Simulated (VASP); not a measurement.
# Sn (Fd-3m) in VASP: single point with PBEsol

Aim: the single point of Sn with PBEsol.

All numbers are computed with VASP 6.6.1; they aren't measurements. Logs are shortened: lines on timing, memory, paths and dates and some standing lists are left out, and cuts for length are marked.

## Step 1: The cell of the first run

It takes space group Fd-3m (No. 227, cubic). The conventional cell has a = 6.541 Å, b = 6.541 Å, c = 6.541 Å, α = 90.00°, β = 90.00°, γ = 90.00°. Within 3.7 Å of Sn (site symmetry -43m) lie 4 Sn at 2.83 Å.

This isn't the form of Sn at room conditions, which is tetragonal (white tin).

## Step 2: Single point, PBEsol

INCAR

```
  PREC = Accurate
  ENCUT = 500
  EDIFF = 1E-6
  ISMEAR = 0
  SIGMA = 0.1
  LREAL = False
  LASPH = True
  NELM = 120
  ALGO = Normal
  ISIF = 2
  LWAVE = False
  LCHARG = False
  GGA = PS
  NBANDS = 21
  GGA_COMPAT = False
```

KPOINTS

```
Automatic mesh
0
Gamma
  16 16 16
```

POSCAR

```
Sn
1.0
    0.0000000000      3.2703519196      3.2703519196
    3.2703519196      0.0000000000      3.2703519196
    3.2703519196      3.2703519196      0.0000000000
Sn
2
Direct
    0.5000000000      0.5000000000      0.5000000000
    0.7500000000      0.7500000000      0.7500000000
```

Potentials or basis: VASP PAW PBE potentials, release 64 (Sn_d).

Started as:

```
$ cat potpaw_PBE.64/Sn_d/POTCAR > POTCAR
$ mpirun -np 1 vasp_std > vasp.out
```

OUTCAR:

```text
PREC = Accurate
   ENCUT = 500
   EDIFF = 1E-6
   ISMEAR = 0
   LREAL = False
   LASPH = True
   NELM = 120
   ISIF = 2
   GGA = PS

 ion  position               nearest neighbor table
   1  0.500  0.500  0.500-   2 2.83   2 2.83   2 2.83   2 2.83
   2  0.750  0.750  0.750-   1 2.83   1 2.83   1 2.83   1 2.83

  LATTYP: Found a face centered cubic cell.
 ALAT       =     6.5407038392

  Lattice vectors:

 A1 = (   0.0000000000,   3.2703519196,   3.2703519196)
 A2 = (   3.2703519196,   0.0000000000,   3.2703519196)
 A3 = (   3.2703519196,   3.2703519196,   0.0000000000)

Analysis of symmetry for initial positions (statically):
=====================================================================
 Subroutine PRICEL returns:
 Original cell was already a primitive cell.

 Routine SETGRP: Setting up the symmetry group for a
 face centered cubic supercell.

 Subroutine GETGRP returns: Found 48 space group operations
 (whereof 24 operations were pure point group operations)
 out of a pool of 48 trial point group operations.

The static configuration has the point symmetry T_d .
 The point group associated with its full space group is O_h .

Analysis of symmetry for dynamics (positions and initial velocities):
=====================================================================
 Subroutine PRICEL returns:
 Original cell was already a primitive cell.

 Routine SETGRP: Setting up the symmetry group for a
 face centered cubic supercell.

 Subroutine GETGRP returns: Found 48 space group operations
 (whereof 24 operations were pure point group operations)
 out of a pool of 48 trial point group operations.

The dynamic configuration has the point symmetry T_d .
 The point group associated with its full space group is O_h .

 Subroutine INISYM returns: Found 48 space group operations
 (whereof 24 operations are pure point group operations),
 and found     1 'primitive' translations

----------------------------------------------------------------------------------------

                                     Primitive cell

  volume of cell :      69.9541

  direct lattice vectors                    reciprocal lattice vectors
     0.000000000  3.270351920  3.270351920    -0.152888745  0.152888745  0.152888745
     3.270351920  0.000000000  3.270351920     0.152888745 -0.152888745  0.152888745
     3.270351920  3.270351920  0.000000000     0.152888745  0.152888745 -0.152888745

  length of vectors
     4.624976038  4.624976038  4.624976038     0.264811074  0.264811074  0.264811074

  position of ions in fractional coordinates (direct lattice)
     0.500000000  0.500000000  0.500000000
     0.750000000  0.750000000  0.750000000

  ion indices of the primitive-cell ions
   primitive index   ion index
                 1           1
                 2           2

----------------------------------------------------------------------------------------

 KPOINTS: Automatic mesh

Automatic generation of k-mesh.
 Grid dimensions read from file:
 generate k-points for:   16   16   16

 Generating k-lattice:

  Cartesian coordinates                     Fractional coordinates (reciprocal lattice)
    -0.009555547  0.009555547  0.009555547     0.062500000  0.000000000  0.000000000
     0.009555547 -0.009555547  0.009555547     0.000000000  0.062500000  0.000000000
     0.009555547  0.009555547 -0.009555547     0.000000000  0.000000000  0.062500000

  Length of vectors
     0.016550692  0.016550692  0.016550692

  Shift w.r.t. Gamma in fractional coordinates (k-lattice)
     0.000000000  0.000000000  0.000000000

 Subroutine IBZKPT returns following result:
 ===========================================

 Found    145 irreducible k-points:

 Following reciprocal coordinates:
            Coordinates               Weight
  0.000000  0.000000  0.000000      1.000000
  0.062500  0.000000  0.000000      8.000000
  0.125000  0.000000  0.000000      8.000000
  0.187500  0.000000  0.000000      8.000000
  0.250000  0.000000  0.000000      8.000000
  0.312500  0.000000  0.000000      8.000000
[... 16 lines left out ...]
 -0.125000  0.062500  0.000000     24.000000
 -0.062500  0.062500  0.000000     12.000000
 [... further k-points ...]
   k-points           NKPTS =    145   k-points in BZ     NKDIM =    145   number of bands    NBANDS=     21
   number of dos      NEDOS =    301   number of ions     NIONS =      2
   total plane-waves  NPLWV =  46656
   dimension x,y,z NGX =    36 NGY =   36 NGZ =   36
   dimension x,y,z NGXF=    72 NGYF=   72 NGZF=   72
   ions per type =               2
   NGX,Y,Z   is equivalent  to a cutoff of  12.94, 12.94, 12.94 a.u.
   NGXF,Y,Z  is equivalent  to a cutoff of  25.88, 25.88, 25.88 a.u.
 SYSTEM =  unknown system
   PREC   = accura    normal or accurate (medium, high low for compatibility)
   ISTART =      0    job   : 0-new  1-cont  2-samecut
   ICHARG =      2    charge: 1-file 2-atom 10-const
   ISPIN  =      1    spin polarized calculation?
   LNONCOLLINEAR =      F non collinear calculations
   LSORBIT =      F    spin-orbit coupling
   LASPH  =      T    aspherical Exc in radial PAW
   ENCUT  =  500.0 eV  36.75 Ry    6.06 a.u.   8.43  8.43  8.43*2*pi/ulx,y,z
   NELM   =    120;   NELMIN=  2; NELMDL= -5     # of ELM steps
   EDIFF  = 0.1E-05   stopping-criterion for ELM
   LREAL  =      F    real-space projection
   EDIFFG = 0.1E-04   stopping-criterion for IOM
   NSW    =      0    number of steps for IOM
   IBRION =     -1    ionic relax: 0-MD 1-quasi-New 2-CG
   NFREE  =      0    steps in history (QN), initial steepest desc. (CG)
   ISIF   =      2    stress and relaxation
   ISYM   =      2    0-nonsym 1-usesym 2-fastsym
   POTIM  = 0.5000    time-step for ionic-motion
   TEBEG  =    0.0;   TEEND  =   0.0 temperature during run
   PSTRESS=    0.0 pullay stress
   NELECT =      28.0000    total number of electrons
   NUPDOWN=      -1.0000    fix difference up-down
   EMIN   =  10.00;   EMAX   =-10.00  energy-range for DOS
   EFERMI =   0.00;   METHOD = LEGACY
   ISMEAR =     0;   SIGMA  =   0.10  broadening in eV -4-tet -1-fermi 0-gaus
   EFERMI_NEDOS =   21; number of points for ismear=-14 and -15
   IALGO  =     38    algorithm
   IMIX   =      4    mixing-type and parameters
     AMIX     =   0.40;   BMIX     =  1.00
     AMIX_MAG =   1.60;   BMIX_MAG =  1.00
  volume/ion in A,a.u.               =      34.98       236.04
  Fermi-wavevector in a.u.,A,eV,Ry     =   1.206488  2.279932 19.804822  1.455613
  Thomas-Fermi vector in A             =   2.342154
   LORBIT       =      0    0 simple, 1 ext, 2 COOP (PROOUT), +10 PAW based schemes
   GGA     = PS    functional components
   LHFCALC =     F    Hartree Fock is set to
   AEXX    =    0.0000 exact exchange contribution
   IVDW    =     0    specifies the selected vdW correction
   LEPSILON=     F    determine dielectric tensor
   LRPA    =     F    only Hartree local field effects (RPA)
 non-spin polarized calculation
 Gauss-broadening in eV      SIGMA  =   0.10
  energy-cutoff  :      500.00
  volume of cell :       69.95
 maximum number of plane-waves:      1808
 NGX is ok and might be reduce to    36

 number of electron      27.9999986 magnetization

 Free energy of the ion-electron system (eV)
  ---------------------------------------------------
  ext. energy  EPLUGINS =         0.00000000
  ---------------------------------------------------
  free energy    TOTEN  =        -8.46632185 eV

  energy without entropy =       -8.46564022  energy(sigma->0) =       -8.46598104

 E-fermi :   5.2492     XC(G=0):  -8.9634

 val. band max:        5.2485745404   @ k =  -0.0625   0.0625   0.0000
 cond. band min:       5.3289282949   @ k =   0.0000   0.0000   0.0000
 fundamental gap:      0.0803537545
 Fermi energy:         5.2492281139

 k-point     1 :       0.0000    0.0000    0.0000
  band No.  band energies     occupation
      1     -16.3120      2.00000
      2     -16.3120      2.00000
      3     -16.3120      2.00000
      4     -16.2547      2.00000
      5     -16.2547      2.00000
      6     -15.9620      2.00000
[... 13 lines left out ...]
     20      13.1562      0.00000
     21      13.1562      0.00000

 k-point     2 :       0.0625    0.0000    0.0000
  band No.  band energies     occupation
      1     -16.3151      2.00000
      2     -16.3151      2.00000
      3     -16.3110      2.00000
      4     -16.2505      2.00000
      5     -16.2505      2.00000
      6     -15.9714      2.00000
[... 13 lines left out ...]
     20      12.7053      0.00000
     21      12.7053      0.00000

 k-point     3 :       0.1250    0.0000    0.0000
  band No.  band energies     occupation
      1     -16.3221      2.00000
      2     -16.3221      2.00000
      3     -16.3084      2.00000
      4     -16.2404      2.00000
      5     -16.2404      2.00000
      6     -15.9836      2.00000
[... 13 lines left out ...]
     20      12.2788      0.00000
     21      12.2788      0.00000

 k-point     4 :       0.1875    0.0000    0.0000
  band No.  band energies     occupation
      1     -16.3296      2.00000
      2     -16.3296      2.00000
      3     -16.3043      2.00000
      4     -16.2285      2.00000
      5     -16.2285      2.00000
      6     -15.9950      2.00000
[... 13 lines left out ...]
     20      12.0471      0.00000
     21      12.0471      0.00000

 k-point     5 :       0.2500    0.0000    0.0000
  band No.  band energies     occupation
      1     -16.3360      2.00000
      2     -16.3360      2.00000
      3     -16.2994      2.00000
      4     -16.2174      2.00000
      5     -16.2174      2.00000
      6     -16.0046      2.00000
[... 13 lines left out ...]
     20      12.0647      0.00000
     21      12.0647      0.00000
[... 382 lines left out ...]
     20      11.7430      0.00000
     21      12.7157      0.00000

 k-point    22 :      -0.1875    0.0625    0.0000
  band No.  band energies     occupation
      1     -16.3361      2.00000
      2     -16.3309      2.00000
      3     -16.3015      2.00000
      4     -16.2271      2.00000
      5     -16.2168      2.00000
      6     -16.0095      2.00000
[... 13 lines left out ...]
     20      11.6582      0.00000
     21      12.3487      0.00000

 k-point    23 :      -0.1250    0.0625    0.0000
  band No.  band energies     occupation
      1     -16.3288      2.00000
      2     -16.3230      2.00000
      3     -16.3073      2.00000
      4     -16.2377      2.00000
      5     -16.2297      2.00000
      6     -15.9978      2.00000
[... 13 lines left out ...]
     20      11.8215      0.00000
     21      12.2181      0.00000

 k-point    24 :      -0.0625    0.0625    0.0000
  band No.  band energies     occupation
      1     -16.3211      2.00000
      2     -16.3164      2.00000
      3     -16.3109      2.00000
      4     -16.2467      2.00000
      5     -16.2419      2.00000
      6     -15.9848      2.00000
[... 13 lines left out ...]
     20      12.1868      0.00000
     21      12.5027      0.00000

 [... further k-points ...]

------------------------ aborting loop because EDIFF is reached ----------------------------------------

  FORCE on cell =-STRESS in cart. coord.  units (eV):
  Direction    XX          YY          ZZ          XY          YZ          ZX
  --------------------------------------------------------------------------------------
  -------------------------------------------------------------------------------------
  Total       -0.0352831     -0.0352831     -0.0352831      0.0000000      0.0000000     -0.0000000
  in kB       -0.8080987     -0.8080987     -0.8080987      0.0000000      0.0000000     -0.0000000
  external PRESSURE =      -0.8080987 kB  Pullay stress =       0.0000000 kB

 VOLUME and BASIS-vectors are now :
 -----------------------------------------------------------------------------
  energy-cutoff  :      500.00
  volume of cell :       69.95
      direct lattice vectors                 reciprocal lattice vectors
     0.000000000  3.270351920  3.270351920    -0.152888745  0.152888745  0.152888745
     3.270351920  0.000000000  3.270351920     0.152888745 -0.152888745  0.152888745
     3.270351920  3.270351920  0.000000000     0.152888745  0.152888745 -0.152888745

 POSITION                                       TOTAL-FORCE (eV/Angst)
 -----------------------------------------------------------------------------------
      3.27035      3.27035      3.27035         0.000000      0.000000      0.000000
      4.90553      4.90553      4.90553        -0.000000     -0.000000     -0.000000
 -----------------------------------------------------------------------------------
    total drift:                                0.000000      0.000000      0.000000

  FREE ENERGIE OF THE ION-ELECTRON SYSTEM (eV)
  ---------------------------------------------------
  free  energy   TOTEN  =        -8.4663218525 eV

  energy  without entropy=       -8.4656402198  energy(sigma->0) =       -8.46598104
```

It took 3.8 min on 1 thread of Intel Xeon (Emerald Rapids), shared host; peak memory 0.3 GiB.

Results:

* Free energy: -8.4663 eV
* Pressure: -0.1 GPa
* Band gap on the k mesh: zero (bands 14 and 15 overlap by 0.19 eV)

Levels at points of the mesh, in eV from the Fermi level:
```csv
k point,band 12,band 13,band 14,band 15,band 16,band 17
"(0.00, 0.00, 0.00)",-0.86,0.08,0.08,0.08,2.14,2.14
"(0.50, 0.00, 0.00)",-6.24,-1.09,-1.09,-0.11,3.20,3.20
"(0.50, 0.50, 0.00)",-7.46,-2.40,-2.40,0.78,0.78,7.55
```

Caveat: the PAW data sets were made with another functional, which shifts forces and pressure a little; spin-orbit coupling is left out, which moves the levels of the heavy elements.

The gap in the log of VASP goes by the Fermi energy; the results here count the filled bands.